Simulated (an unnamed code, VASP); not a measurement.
One calculation of InGa5P6, two programs

```
In Ga P
1.0
     3.83050    0.00000    0.00000
     0.00000    3.83050    0.00000
     0.00000    0.00000   16.25145
In Ga P
1 5 6
Direct
  0.00000 0.00000 0.50000
  0.00000 0.00000 0.83333
  0.50000 0.50000 0.00000
  0.00000 0.00000 0.16667
  0.50000 0.50000 0.33333
  0.50000 0.50000 0.66667
  0.00000 0.00000 0.00000
  0.50000 0.50000 0.16667
  0.00000 0.00000 0.33333
  0.50000 0.50000 0.50000
  0.00000 0.00000 0.66667
  0.50000 0.50000 0.83333
```

Alike in both runs: task single point; functional PBE; k mesh 4 × 4 × 1; occupations gaussian, width 0.1 eV; no spin polarisation.

|  | VASP | unnamed code |
| --- | --- | --- |
| version | VASP 6.6.1 | unnamed code |
| potentials or method | VASP PAW PBE potentials, release 64 (In_d, Ga_d, P) | scalar-relativistic, plane waves, PAW |
| plane-wave cutoff (eV) | 520 | 420 |
| valence electrons in the cell | 108 | 108 |

VASP gave:

| Property | Result |
| --- | --- |
| gap on the k mesh at the Fermi level (eV) | none |
| pressure (GPa) | -6.6 |
| traceless stress, the component that is largest in VASP (GPa) | -2.71 |
| rms of the force components (eV/Å) | 0.128 |

Problem. Which values does the unnamed code return?

Solution. gap on the k mesh at the Fermi level (eV): none; pressure (GPa): -6.6; traceless stress, the component that is largest in VASP (GPa): -2.70; rms of the force components (eV/Å): 0.128.

Atom by atom the forces differ by 0.001 eV/Å (rms over components). A gap of «none» marks a metal or a gap that the smearing closes. With one functional, cell and mesh, what is left measures potentials, basis and numerics.

The k mesh is coarse, so the values compare programs but aren't converged.

Time and hardware:

|  | VASP | unnamed code |
| --- | --- | --- |
| wall time | not given | 17 s |
| run on | 1 core | 1 thread |
| processor | Intel Xeon Platinum 8259CL (Skylake/Cascade Lake) | Intel Xeon at 2.5 GHz (Skylake/Cascade Lake) |
| launch command | `mpirun -np 1 vasp_std > vasp.out` | `dft run input.yaml --threads 1 --pin off --max-ram 2560MiB --backend cpu --events-out ev --progress --plain --runs-dir out` |

Each time is that of a single run on a host shared with other jobs, which can slow it. A run may also have computed things that aren't shown. The unnamed code was a development build. These times show the scale of the cost.
